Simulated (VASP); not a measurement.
# Mg3CdS2 (P3m1) in VASP: relaxation of cell and atoms with PBE

Aim: the relaxation of cell and atoms of Mg3CdS2 with PBE.

Everything below comes from runs of VASP 6.6.1. Logs are shortened: lines on timing, memory, paths and dates and some standing lists are left out, and cuts for length are marked.

### Step 1. The cell of the first run

Symmetry: P3m1, No. 156, trigonal system. The conventional cell has a = 3.659 Å, b = 3.659 Å, c = 11.168 Å, α = 90.00°, β = 90.00°, γ = 120.00°. Within 3.5 Å of Mg (site symmetry 3m) lie 3 S at 2.63 Å and 3 Cd at 3.13 Å. Mg (site symmetry 3m) has 6 S at 2.58 to 2.63 Å within 3.4 Å. Mg (site symmetry 3m) has 3 S at 2.57 Å and 1 Cd at 2.77 Å within 3.4 Å. Cd (site symmetry 3m) has 4 Mg at 2.77 to 3.13 Å and 6 Cd at 3.66 Å within 3.7 Å. Within 3.4 Å of S (site symmetry 3m) lie 6 Mg at 2.58 to 2.63 Å. S (site symmetry 3m) has 6 Mg at 2.57 to 2.63 Å within 3.4 Å.

The cell was generated, and may not be a known phase.

### Step 2. Relaxation of cell and atoms, PBE

The input, INCAR:

```
SYSTEM = Mg3CdS2
PREC = Accurate
ENCUT = 600
EDIFF = 1E-7
ISMEAR = 0
SIGMA = 0.1
LREAL = .FALSE.
LASPH = .TRUE.
NELM = 120
ALGO = Normal
ISIF = 3
LWAVE = .FALSE.
LCHARG = .FALSE.
GGA = PE
IBRION = 2
NSW = 100
EDIFFG = -0.01
GGA_COMPAT = .FALSE.
NELMIN = 4
```

The input, KPOINTS:

```
regular mesh
0
G
  12 12 4
  0 0 0
```

The input, POSCAR:

```
Mg3CdS2
1.0
    3.6585488220      0.0000000000      0.0000000000
   -1.8292744110      3.1683962209      0.0000000000
    0.0000000000      0.0000000000     11.1680321086
Mg Cd S
3 1 2
Direct
    0.6666666667      0.3333333333      0.6161230233
    0.3333333333      0.6666666667      0.3420074163
    0.0000000000      0.0000000000      0.0708305733
    0.0000000000      0.0000000000      0.8224339913
    0.0000000000      0.0000000000      0.4753280282
    0.6666666667      0.3333333333      0.2018672876
```

Potentials or basis: VASP PAW PBE potentials, release 64 (Mg, Cd, S).

The run is started by

```bash
$ cat potpaw_PBE.64/Mg/POTCAR potpaw_PBE.64/Cd/POTCAR potpaw_PBE.64/S/POTCAR > POTCAR
$ mpirun -np 1 vasp_std > vasp.out
```

OUTCAR:

```text
SYSTEM = Mg3CdS2
   PREC = Accurate
   ENCUT = 600
   EDIFF = 1E-7
   ISMEAR = 0
   LREAL = .FALSE.
   LASPH = .TRUE.
   NELM = 120
   ISIF = 3
   GGA = PE
   IBRION = 2
   NSW = 100
   EDIFFG = -0.01
   NELMIN = 4

 ion  position               nearest neighbor table
   1  0.667  0.333  0.616-   5 2.63   5 2.63   5 2.63   4 3.13   4 3.13   4 3.13
   2  0.333  0.667  0.342-   5 2.58   5 2.58   5 2.58   6 2.63   6 2.63   6 2.63
   3  0.000  0.000  0.071-   6 2.57   6 2.57   6 2.57   4 2.77
   4  0.000  0.000  0.822-   3 2.77   1 3.13   1 3.13   1 3.13
   5  0.000  0.000  0.475-   2 2.58   2 2.58   2 2.58   1 2.63   1 2.63   1 2.63
   6  0.667  0.333  0.202-   3 2.57   3 2.57   3 2.57   2 2.63   2 2.63   2 2.63

  LATTYP: Found a hexagonal cell.
 ALAT       =     3.6585488220
 C/A-ratio  =     3.0525852331

  Lattice vectors:

 A1 = (   3.6585488220,   0.0000000000,   0.0000000000)
 A2 = (  -1.8292744110,   3.1683962209,   0.0000000000)
 A3 = (   0.0000000000,   0.0000000000,  11.1680321086)

Analysis of symmetry for initial positions (statically):
=====================================================================
 Subroutine PRICEL returns:
 Original cell was already a primitive cell.

 Routine SETGRP: Setting up the symmetry group for a
 hexagonal supercell.

 Subroutine GETGRP returns: Found  6 space group operations
 (whereof  6 operations were pure point group operations)
 out of a pool of 24 trial point group operations.

The static configuration has the point symmetry C_3v.

Analysis of symmetry for dynamics (positions and initial velocities):
=====================================================================
 Subroutine PRICEL returns:
 Original cell was already a primitive cell.

 Routine SETGRP: Setting up the symmetry group for a
 hexagonal supercell.

 Subroutine GETGRP returns: Found  6 space group operations
 (whereof  6 operations were pure point group operations)
 out of a pool of 24 trial point group operations.

The dynamic configuration has the point symmetry C_3v.

 Subroutine INISYM returns: Found  6 space group operations
 (whereof  6 operations are pure point group operations),
 and found     1 'primitive' translations

----------------------------------------------------------------------------------------

                                     Primitive cell

  volume of cell :     129.4568

  direct lattice vectors                    reciprocal lattice vectors
     3.658548822  0.000000000  0.000000000     0.273332419  0.157808546  0.000000000
    -1.829274411  3.168396221  0.000000000     0.000000000  0.315617092  0.000000000
     0.000000000  0.000000000 11.168032109     0.000000000  0.000000000  0.089541290

  length of vectors
     3.658548822  3.658548822 11.168032109     0.315617092  0.315617092  0.089541290

  position of ions in fractional coordinates (direct lattice)
     0.666666667  0.333333333  0.616123023
     0.333333333  0.666666667  0.342007416
     0.000000000  0.000000000  0.070830573
     0.000000000  0.000000000  0.822433991
     0.000000000  0.000000000  0.475328028
     0.666666667  0.333333333  0.201867288

  ion indices of the primitive-cell ions
   primitive index   ion index
                 1           1
                 2           2
                 3           3
                 4           4
                 5           5
                 6           6

----------------------------------------------------------------------------------------

 KPOINTS: regular mesh

Automatic generation of k-mesh.
 Grid dimensions read from file:
 generate k-points for:   12   12    4

 Generating k-lattice:

  Cartesian coordinates                     Fractional coordinates (reciprocal lattice)
     0.022777702  0.013150712  0.000000000     0.083333333  0.000000000  0.000000000
     0.000000000  0.026301424  0.000000000     0.000000000  0.083333333  0.000000000
     0.000000000  0.000000000  0.022385322     0.000000000  0.000000000  0.250000000

  Length of vectors
     0.026301424  0.026301424  0.022385322

  Shift w.r.t. Gamma in fractional coordinates (k-lattice)
     0.000000000  0.000000000  0.000000000

 Subroutine IBZKPT returns following result:
 ===========================================

 Found     69 irreducible k-points:

 Following reciprocal coordinates:
            Coordinates               Weight
  0.000000  0.000000  0.000000      1.000000
  0.083333  0.000000  0.000000      6.000000
  0.166667  0.000000  0.000000      6.000000
  0.250000  0.000000  0.000000      6.000000
  0.333333  0.000000  0.000000      6.000000
  0.416667  0.000000  0.000000      6.000000
[... 16 lines left out ...]
  0.166667  0.000000  0.250000      6.000000
  0.000000  0.166667  0.250000      6.000000
 [... further k-points ...]
   k-points           NKPTS =     69   k-points in BZ     NKDIM =     69   number of bands    NBANDS=     19
   number of dos      NEDOS =    301   number of ions     NIONS =      6
   total plane-waves  NPLWV =  81000
   dimension x,y,z NGX =    30 NGY =   30 NGZ =   90
   dimension x,y,z NGXF=    60 NGYF=   60 NGZF=  180
   ions per type =               3   1   2
   NGX,Y,Z   is equivalent  to a cutoff of  13.63, 13.63, 13.40 a.u.
   NGXF,Y,Z  is equivalent  to a cutoff of  27.26, 27.26, 26.79 a.u.
 SYSTEM =  Mg3CdS2
   PREC   = accura    normal or accurate (medium, high low for compatibility)
   ISTART =      0    job   : 0-new  1-cont  2-samecut
   ICHARG =      2    charge: 1-file 2-atom 10-const
   ISPIN  =      1    spin polarized calculation?
   LNONCOLLINEAR =      F non collinear calculations
   LSORBIT =      F    spin-orbit coupling
   LASPH  =      T    aspherical Exc in radial PAW
   ENCUT  =  600.0 eV  44.10 Ry    6.64 a.u.   7.31  7.31 22.31*2*pi/ulx,y,z
   NELM   =    120;   NELMIN=  4; NELMDL= -5     # of ELM steps
   EDIFF  = 0.1E-06   stopping-criterion for ELM
   LREAL  =      F    real-space projection
   EDIFFG = -.1E-01   stopping-criterion for IOM
   NSW    =    100    number of steps for IOM
   IBRION =      2    ionic relax: 0-MD 1-quasi-New 2-CG
   NFREE  =      1    steps in history (QN), initial steepest desc. (CG)
   ISIF   =      3    stress and relaxation
   ISYM   =      2    0-nonsym 1-usesym 2-fastsym
   POTIM  = 0.5000    time-step for ionic-motion
   TEBEG  =    0.0;   TEEND  =   0.0 temperature during run
   PSTRESS=    0.0 pullay stress
   NELECT =      30.0000    total number of electrons
   NUPDOWN=      -1.0000    fix difference up-down
   EMIN   =  10.00;   EMAX   =-10.00  energy-range for DOS
   EFERMI =   0.00;   METHOD = LEGACY
   ISMEAR =     0;   SIGMA  =   0.10  broadening in eV -4-tet -1-fermi 0-gaus
   EFERMI_NEDOS =   21; number of points for ismear=-14 and -15
   IALGO  =     38    algorithm
   IMIX   =      4    mixing-type and parameters
     AMIX     =   0.40;   BMIX     =  1.00
     AMIX_MAG =   1.60;   BMIX_MAG =  1.00
  volume/ion in A,a.u.               =      21.58       145.60
  Fermi-wavevector in a.u.,A,eV,Ry     =   1.005558  1.900228 13.757475  1.011146
  Thomas-Fermi vector in A             =   2.138244
   LORBIT       =      0    0 simple, 1 ext, 2 COOP (PROOUT), +10 PAW based schemes
   GGA     = PE    functional components
   LHFCALC =     F    Hartree Fock is set to
   AEXX    =    0.0000 exact exchange contribution
   IVDW    =     0    specifies the selected vdW correction
   LEPSILON=     F    determine dielectric tensor
   LRPA    =     F    only Hartree local field effects (RPA)
 conjugate gradient relaxation of ions
 non-spin polarized calculation
 Gauss-broadening in eV      SIGMA  =   0.10
  energy-cutoff  :      600.00
  volume of cell :      129.46
 maximum number of plane-waves:      4395
 NGX is ok and might be reduce to    30

--------------------------------------- Ionic step        1  -------------------------------------------

 number of electron      30.0000005 magnetization

 Free energy of the ion-electron system (eV)
  ---------------------------------------------------
  ext. energy  EPLUGINS =         0.00000000
  ---------------------------------------------------
  free energy    TOTEN  =       -18.44125379 eV

  energy without entropy =      -18.43657412  energy(sigma->0) =      -18.43891396

------------------------ aborting loop because EDIFF is reached ----------------------------------------

  FORCE on cell =-STRESS in cart. coord.  units (eV):
  Direction    XX          YY          ZZ          XY          YZ          ZX
  --------------------------------------------------------------------------------------
  -------------------------------------------------------------------------------------
  Total       -0.3912648     -0.3912648      0.1795635     -0.0000000      0.0000000      0.0000000
  in kB       -4.8423516     -4.8423516      2.2223054     -0.0000000      0.0000000      0.0000000
  external PRESSURE =      -2.4874659 kB  Pullay stress =       0.0000000 kB
[... 145 lines left out ...]
  energy  without entropy=      -18.4389669344  energy(sigma->0) =      -18.44144283

--------------------------------------- Ionic step        5  -------------------------------------------

 number of electron      30.0000005 magnetization

 Free energy of the ion-electron system (eV)
  ---------------------------------------------------
  ext. energy  EPLUGINS =         0.00000000
  ---------------------------------------------------
  free energy    TOTEN  =       -18.44391878 eV

  energy without entropy =      -18.43896662  energy(sigma->0) =      -18.44144270

 E-fermi :   3.8583     XC(G=0):  -9.1879

 val. band max:        3.8487466549   @ k =   0.3333   0.3333   0.0000
 cond. band min:       3.8930612224   @ k =   0.5000   0.0000   0.0000
 fundamental gap:      0.0443145674
 Fermi energy:         3.8582507736

 k-point     1 :       0.0000    0.0000    0.0000
  band No.  band energies     occupation
      1     -10.8737      2.00000
      2     -10.2389      2.00000
      3      -4.7554      2.00000
      4      -4.5445      2.00000
      5      -4.5445      2.00000
      6      -4.4557      2.00000
[... 11 lines left out ...]
     18       7.5633      0.00000
     19       9.0846      0.00000
[... 489 lines left out ...]
      3      -4.7155      2.00000
      4      -4.5663      2.00000
      5      -4.5156      2.00000
      6      -4.4838      2.00000
[... 11 lines left out ...]
     18       7.9344      0.00000
     19       8.3237      0.00000

 [... further k-points ...]

------------------------ aborting loop because EDIFF is reached ----------------------------------------

  FORCE on cell =-STRESS in cart. coord.  units (eV):
  Direction    XX          YY          ZZ          XY          YZ          ZX
  --------------------------------------------------------------------------------------
  -------------------------------------------------------------------------------------
  Total       -0.0012443     -0.0012443     -0.0106189      0.0000000      0.0000000      0.0000000
  in kB       -0.0154964     -0.0154964     -0.1322440      0.0000000      0.0000000      0.0000000
  external PRESSURE =      -0.0544123 kB  Pullay stress =       0.0000000 kB
[... 21 lines left out ...]
  FREE ENERGIE OF THE ION-ELECTRON SYSTEM (eV)
  ---------------------------------------------------
  free  energy   TOTEN  =       -18.4439187797 eV

  energy  without entropy=      -18.4389666208  energy(sigma->0) =      -18.44144270

 reached required accuracy - stopping structural energy minimisation
```

It took 6.4 min on 1 thread of Oxide Virtual Turin-like, shared host; peak memory 0.41 GiB.

Results:

| Item | Value |
| --- | --- |
| Free energy | -18.4439 eV |
| Relaxed volume | 21.44 Å³/atom |
| Relaxed cell | a = 3.641 Å, b = 3.641 Å, c = 11.208 Å, α = 90.00°, β = 90.00°, γ = 120.00° |
| Space group after relaxing (to 0.1 Å) | P3m1 (No. 156) |
| Energy gained by relaxing | 0.4 meV/atom |
| Ionic steps | 5 |
| Pressure after relaxing | 0.0 GPa |
| Largest force after relaxing | 0.010 eV/Å |
| Band gap on the k mesh | zero (bands 15 and 16 overlap by 0.15 eV) |

Forces on the atoms (eV/Å):
```
Mg   0.000  0.000 -0.005
Mg   0.000  0.000  0.003
Mg   0.000  0.000  0.003
Cd   0.000  0.000  0.008
S    0.000  0.000 -0.010
S    0.000  0.000  0.001
```

Step by step:
| step | energy change (eV) | largest force (eV/Å) | pressure (GPa) | volume (Å³) |
| --- | --- | --- | --- | --- |
| 1 | 0.0000 | 0.0747 | -0.25 | 129.46 |
| 2 | -0.0022 | 0.0415 | -0.04 | 128.83 |
| 3 | -0.0026 | 0.0205 | 0.09 | 128.44 |
| 4 | -0.0027 | 0.0100 | 0.00 | 128.65 |
| 5 | -0.0027 | 0.0096 | -0.01 | 128.65 |

Final structure:
```
Mg Cd S
1.0
     3.64059    0.00000    0.00000
    -1.82029    3.15284    0.00000
     0.00000    0.00000   11.20836
Mg Cd S
3 1 2
Cartesian
  1.8203 1.0509 6.9084
  0.0000 2.1019 3.8361
  0.0000 0.0000 0.7952
  0.0000 0.0000 9.2167
  0.0000 0.0000 5.3204
  1.8203 1.0509 2.2645
```

Caveat: semilocal functionals underestimate gaps, and a narrow one can read as zero.

The gap in the log of VASP goes by the Fermi energy; the results here count the filled bands.